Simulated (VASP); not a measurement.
# Au (Fm-3m) in VASP: single point with r2SCAN

Aim: the single point of Au with r2SCAN.

Everything below comes from runs of VASP 6.6.1. Logs are shortened: lines on timing, memory, paths and dates and some standing lists are left out, and cuts for length are marked.

### Step 1. The cell of the first run

It takes space group Fm-3m (No. 225, cubic). Conventional cell: a = 4.124 Å, b = 4.124 Å, c = 4.124 Å, α = 90.00°, β = 90.00°, γ = 90.00°. Au (site symmetry m-3m) has 12 Au at 2.92 Å within 3.8 Å.

### Step 2. Single point, r2SCAN

File POSCAR:

```
Au
1.0
    0.0000000000      2.0620957260      2.0620957260
    2.0620957260      0.0000000000      2.0620957260
    2.0620957260      2.0620957260      0.0000000000
Au
1
Direct
    0.0000000000      0.0000000000      0.0000000000
```

File INCAR.step1:

```
  PREC = Accurate
  ENCUT = 550
  ISMEAR = 0
  SIGMA = 0.1
  LREAL = False
  LASPH = True
  NELM = 120
  NBANDS = 12
  GGA = PE
  ALGO = Normal
  EDIFF = 1E-5
  LWAVE = True
  LCHARG = False
  GGA_COMPAT = False
```

File INCAR.step2:

```
  PREC = Accurate
  ENCUT = 550
  EDIFF = 1E-6
  ISMEAR = 0
  SIGMA = 0.1
  LREAL = False
  LASPH = True
  NELM = 120
  ALGO = Normal
  ISIF = 2
  LWAVE = False
  LCHARG = False
  METAGGA = R2SCAN
  LMIXTAU = True
  NBANDS = 12
  ISTART = 1
  GGA_COMPAT = False
```

File KPOINTS:

```
regular mesh
0
Gamma
  18 18 18
```

Potentials or basis: VASP PAW PBE potentials, release 64 (Au).

Started as:

```sh
> cat potpaw_PBE.64/Au/POTCAR > POTCAR
> cp INCAR.step1 INCAR
> mpirun -np 1 vasp_std > vasp.out
> cp INCAR.step2 INCAR
> mpirun -np 1 vasp_std > vasp.out
```

OUTCAR:

```text
PREC = Accurate
   ENCUT = 550
   EDIFF = 1E-6
   ISMEAR = 0
   LREAL = False
   LASPH = True
   NELM = 120
   ISIF = 2
   METAGGA = R2SCAN
   ISTART = 1

 ion  position               nearest neighbor table
   1  0.000  0.000  0.000-

  LATTYP: Found a face centered cubic cell.
 ALAT       =     4.1241914520

  Lattice vectors:

 A1 = (   0.0000000000,   2.0620957260,   2.0620957260)
 A2 = (   2.0620957260,   0.0000000000,   2.0620957260)
 A3 = (   2.0620957260,   2.0620957260,   0.0000000000)

Analysis of symmetry for initial positions (statically):
=====================================================================
 Subroutine PRICEL returns:
 Original cell was already a primitive cell.

 Routine SETGRP: Setting up the symmetry group for a
 face centered cubic supercell.

 Subroutine GETGRP returns: Found 48 space group operations
 (whereof 48 operations were pure point group operations)
 out of a pool of 48 trial point group operations.

The static configuration has the point symmetry O_h .

Analysis of symmetry for dynamics (positions and initial velocities):
=====================================================================
 Subroutine PRICEL returns:
 Original cell was already a primitive cell.

 Routine SETGRP: Setting up the symmetry group for a
 face centered cubic supercell.

 Subroutine GETGRP returns: Found 48 space group operations
 (whereof 48 operations were pure point group operations)
 out of a pool of 48 trial point group operations.

The dynamic configuration has the point symmetry O_h .

 Subroutine INISYM returns: Found 48 space group operations
 (whereof 48 operations are pure point group operations),
 and found     1 'primitive' translations

----------------------------------------------------------------------------------------

                                     Primitive cell

  volume of cell :      17.5370

  direct lattice vectors                    reciprocal lattice vectors
     0.000000000  2.062095726  2.062095726    -0.242471770  0.242471770  0.242471770
     2.062095726  0.000000000  2.062095726     0.242471770 -0.242471770  0.242471770
     2.062095726  2.062095726  0.000000000     0.242471770  0.242471770 -0.242471770

  length of vectors
     2.916243743  2.916243743  2.916243743     0.419973425  0.419973425  0.419973425

  position of ions in fractional coordinates (direct lattice)
     0.000000000  0.000000000  0.000000000

  ion indices of the primitive-cell ions
   primitive index   ion index
                 1           1

----------------------------------------------------------------------------------------
[... 76 lines left out ...]
   ISIF   =      2    stress and relaxation
   ISYM   =      2    0-nonsym 1-usesym 2-fastsym
   POTIM  = 0.5000    time-step for ionic-motion
   TEBEG  =    0.0;   TEEND  =   0.0 temperature during run
   PSTRESS=    0.0 pullay stress
   NELECT =      11.0000    total number of electrons
   NUPDOWN=      -1.0000    fix difference up-down
   EMIN   =  10.00;   EMAX   =-10.00  energy-range for DOS
   EFERMI =   0.00;   METHOD = LEGACY
   ISMEAR =     0;   SIGMA  =   0.10  broadening in eV -4-tet -1-fermi 0-gaus
   EFERMI_NEDOS =   21; number of points for ismear=-14 and -15
   IALGO  =     38    algorithm
   IMIX   =      4    mixing-type and parameters
     AMIX     =   0.40;   BMIX     =  1.00
     AMIX_MAG =   1.60;   BMIX_MAG =  1.00
  volume/ion in A,a.u.               =      17.54       118.35
  Fermi-wavevector in a.u.,A,eV,Ry     =   1.401372  2.648210 26.719729  1.963845
  Thomas-Fermi vector in A             =   2.524240
   LORBIT       =      0    0 simple, 1 ext, 2 COOP (PROOUT), +10 PAW based schemes
   METAGGA = R2SCAN    functional components
   LHFCALC =     F    Hartree Fock is set to
   AEXX    =    0.0000 exact exchange contribution
   IVDW    =     0    specifies the selected vdW correction
   LEPSILON=     F    determine dielectric tensor
   LRPA    =     F    only Hartree local field effects (RPA)
 non-spin polarized calculation
 Gauss-broadening in eV      SIGMA  =   0.10
  energy-cutoff  :      550.00
  volume of cell :       17.54
 maximum number of plane-waves:       532
   NGX = 11   NGY = 11   NGZ = 11

 number of electron      11.0000001 magnetization

 Free energy of the ion-electron system (eV)
  ---------------------------------------------------
  ext. energy  EPLUGINS =         0.00000000
  ---------------------------------------------------
  free energy    TOTEN  =       -50.59651933 eV

  energy without entropy =      -50.59536473  energy(sigma->0) =      -50.59594203

 E-fermi :   8.8182     XC(G=0): -13.4263

 val. band max:        8.7970027502   @ k =   0.5000   0.2778   0.1111
 cond. band min:       8.8575300350   @ k =   0.5000   0.1667   0.0556
 fundamental gap:      0.0605272847
 Fermi energy:         8.8182342502

 k-point     1 :       0.0000    0.0000    0.0000
  band No.  band energies     occupation
      1      -0.9241      2.00000
      2       4.0637      2.00000
      3       4.0637      2.00000
      4       4.0637      2.00000
      5       5.5202      2.00000
      6       5.5202      2.00000
      7      24.2112      0.00000
      8      28.1290      0.00000
      9      28.1290      0.00000
     10      28.1290      0.00000
     11      33.3074      0.00000
     12      37.4595      0.00000
[... 331 lines left out ...]
 k-point    24 :      -0.2222    0.0556    0.0000
  band No.  band energies     occupation
      1       0.8732      2.00000
      2       3.8452      2.00000
      3       4.3665      2.00000
      4       4.3965      2.00000
      5       5.4435      2.00000
      6       5.9164      2.00000
      7      20.8059      0.00000
      8      25.2209      0.00000
      9      27.9148      0.00000
     10      30.4764      0.00000
     11      30.8224      0.00000
     12      32.4350      0.00000

 [... further k-points ...]
[... 5 lines left out ...]
  --------------------------------------------------------------------------------------
  -------------------------------------------------------------------------------------
  Total        0.0319522      0.0319522      0.0319522      0.0000000      0.0000000     -0.0000000
  in kB        2.9191422      2.9191422      2.9191422      0.0000000      0.0000000     -0.0000000
  external PRESSURE =       2.9191422 kB  Pullay stress =       0.0000000 kB

 VOLUME and BASIS-vectors are now :
 -----------------------------------------------------------------------------
  energy-cutoff  :      550.00
  volume of cell :       17.54
      direct lattice vectors                 reciprocal lattice vectors
     0.000000000  2.062095726  2.062095726    -0.242471770  0.242471770  0.242471770
     2.062095726  0.000000000  2.062095726     0.242471770 -0.242471770  0.242471770
     2.062095726  2.062095726  0.000000000     0.242471770  0.242471770 -0.242471770

 POSITION                                       TOTAL-FORCE (eV/Angst)
 -----------------------------------------------------------------------------------
      0.00000      0.00000      0.00000         0.000000      0.000000     -0.000000
 -----------------------------------------------------------------------------------
    total drift:                               -0.000000      0.000000      0.000000

  FREE ENERGIE OF THE ION-ELECTRON SYSTEM (eV)
  ---------------------------------------------------
  free  energy   TOTEN  =       -50.5965193278 eV

  energy  without entropy=      -50.5953647348  energy(sigma->0) =      -50.59594203
```

OSZICAR.step1:

```text
N       E                     dE             d eps       ncg     rms          rms(c)
DAV:   1     0.527027159281E+02    0.52703E+02   -0.58149E+03  4768   0.856E+02
DAV:   2    -0.271565682505E+01   -0.55418E+02   -0.51850E+02  5528   0.191E+02
DAV:   3    -0.347856927835E+01   -0.76291E+00   -0.76186E+00  5656   0.218E+01
DAV:   4    -0.348122091030E+01   -0.26516E-02   -0.26515E-02  5592   0.148E+00
DAV:   5    -0.348124106159E+01   -0.20151E-04   -0.20152E-04  5788   0.124E-01    0.860E+00
DAV:   6    -0.323680384207E+01    0.24444E+00   -0.67036E-01  5056   0.659E+00    0.553E+00
DAV:   7    -0.321971552819E+01    0.17088E-01   -0.59422E-02  5592   0.198E+00    0.269E+00
DAV:   8    -0.321773484170E+01    0.19807E-02   -0.13276E-03  5192   0.308E-01    0.242E-01
DAV:   9    -0.321772287656E+01    0.11965E-04   -0.75690E-06  5584   0.240E-02    0.217E-02
DAV:  10    -0.321772854448E+01   -0.56679E-05   -0.29642E-06  3216   0.170E-02
   1 F= -.32177285E+01 E0= -.32170761E+01  d E =-.130483E-02
```

Wall time 90 s (1 thread of Intel Xeon (Emerald Rapids), shared host); peak memory 0.18 GiB.

Results:

- Free energy: -50.5965 eV
- Pressure: 0.3 GPa
- Band gap on the k mesh: zero (an odd number of electrons rules out a gap without spin polarisation)

Levels at points of the mesh, in eV from the Fermi level:
```
           k point  band 3  band 4  band 5  band 6  band 7  band 8  band 9  band 10
(0.00, 0.00, 0.00)   -4.75   -4.75   -3.30   -3.30   15.39   19.31   19.31    19.31
(0.50, 0.00, 0.00)   -4.80   -2.11   -2.11   -0.63    3.06   14.87   17.73    17.73
(0.50, 0.50, 0.00)   -2.17   -1.79   -1.79    1.31    5.81   10.48   10.48    17.78
```

Caveat: the PAW data sets were made with another functional, which shifts forces and pressure a little; spin-orbit coupling is left out, which moves the levels of the heavy elements.

The gap in the log of VASP goes by the Fermi energy; the results here count the filled bands.